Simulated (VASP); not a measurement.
Crystal: Se.

```
CELL_PARAMETERS angstrom
3.10504 0.00000 0.00000
-1.55252 2.68905 0.00000
0.00000 0.00000 5.03017
ATOMIC_POSITIONS crystal
Se 0.33333 0.66667 0.25000
Se 0.66667 0.33333 0.75000
```

This isn't the form of Se at room conditions, which is trigonal, of chains.

| Item | Value |
| --- | --- |
| Program | VASP 6.6.1 |
| Task | relaxation of cell and atoms |
| Functional | PBE |
| Potentials or basis | VASP PAW PBE potentials, release 64 (Se) |
| Cutoff | 600 eV |
| k mesh | 14 × 14 × 8 |
| Occupations | fermi-dirac, width 0.08 eV |
| Spin | no spin polarisation |

At the start: pressure -1.8 GPa; volume 21.00 Å³/atom.

Task: How do energy, volume and symmetry change on relaxing?

Result: Over 21 steps the energy falls by 354.1 meV/atom and the volume is 22.32 Å³/atom (+6.3 %); space group P6_3/mmc (No. 194, to 0.1 Å) before and after.

Step by step:
| step | energy change (eV) | largest force (eV/Å) | pressure (GPa) | volume (Å³) |
| --- | --- | --- | --- | --- |
| 1 | 0.0000 | 0.0000 | -1.82 | 42.00 |
| 2 | -0.0626 | 0.0000 | 0.43 | 40.54 |
| 3 | -0.1290 | 0.0000 | 13.14 | 36.08 |
| 4 | -0.1429 | 0.0000 | 6.65 | 37.87 |
| 5 | -0.1468 | 0.0000 | 8.50 | 37.30 |
| 6 | -0.1603 | 0.0000 | 8.92 | 37.21 |
| 7 | -0.1981 | 0.0000 | 10.36 | 36.95 |
| 8 | -0.2518 | 0.0000 | 14.17 | 36.35 |
| 9 | -0.0996 | 0.0000 | 25.98 | 34.85 |
| 10 | -0.2593 | 0.0000 | 16.17 | 36.05 |
| 11 | -0.3316 | 0.0000 | 15.25 | 36.55 |
| 12 | -0.4755 | 0.0000 | 13.43 | 37.96 |
| 13 | -0.4543 | 0.0000 | 11.41 | 40.39 |
| 14 | -0.5728 | 0.0000 | 6.97 | 42.15 |
| 15 | -0.6743 | 0.0000 | -0.04 | 45.87 |
| 16 | -0.6753 | 0.0000 | -0.65 | 46.28 |
| 17 | -0.6824 | 0.0000 | -0.66 | 46.14 |
| 18 | -0.6984 | 0.0000 | -0.69 | 45.73 |
| 19 | -0.7059 | 0.0000 | -0.68 | 44.85 |
| 20 | -0.7072 | 0.0000 | -0.70 | 45.12 |
| 21 | -0.7082 | 0.0000 | 0.00 | 44.64 |

Final structure:
```xyz
2
Lattice="3.6657 0.0000 0.0000 -1.8329 3.1746 0.0000 0.0000 0.0000 3.8360" Properties=species:S:1:pos:R:3 pbc="T T T"
Se    0.0000    2.1164    0.9590
Se    1.8329    1.0582    2.8770
```

Caveat: a cell axis changed by over 15 % at a fixed basis, so the end point is rough.

The PBE cell relaxation behind this (2 atoms in its input) took 10 min on one MPI rank of Intel Xeon Platinum 8488C (Sapphire Rapids). Command: `mpirun -np 1 vasp_std > vasp.out`. The host was shared, so the time is rough.
